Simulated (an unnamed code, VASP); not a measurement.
## NaRu in VASP and in the unnamed code

```xyz
2
Lattice="2.5730 0.0000 0.0000 0.0000 2.5730 0.0000 0.0000 0.0000 5.0922" Properties=species:S:1:pos:R:3 pbc="T T T"
Na    1.2865    1.2865    2.5461
Ru    0.0000    0.0000    0.0000
```

Alike in both runs: functional PBE; k mesh 18 × 18 × 14; occupations gaussian, width 0.1 eV; no spin polarisation.

The unnamed code relaxed the structure, and its values are those at the end. VASP's run is a single point on that final structure, the one shown.

|  | VASP | unnamed code |
| --- | --- | --- |
| version | VASP 6.6.1 | unnamed code |
| potentials or method | VASP PAW PBE potentials, release 64 (Na_pv, Ru_pv) | scalar-relativistic, plane waves, PAW |
| plane-wave cutoff (eV) | 520 | 420 |
| valence electrons in the cell | 21 | 25 |

|  | VASP | unnamed code | unnamed code less VASP |
| --- | --- | --- | --- |
| gap on the k mesh at the Fermi level (eV) | none | none | - |
| pressure (GPa) | 0.0 | 0.0 | -0.02 |

A gap of «none» marks a metal or a gap that the smearing closes. VASP's potentials hold 21 valence electrons a cell and the unnamed code's 25, so a difference there can come from the potentials and not from the codes.

Time and hardware:

- unnamed code: 126 s of wall time on 1 thread of an Intel Xeon Platinum 8488C (Sapphire Rapids), started by `dft run input.yaml --threads 1 --pin off --max-ram 2560MiB --backend cpu --events-out ev --progress --plain --runs-dir out`.

Each time is that of a single run on a shared host, so it is rough. The unnamed code's time covers its whole relaxation, of 12 steps. The unnamed code was a development build.
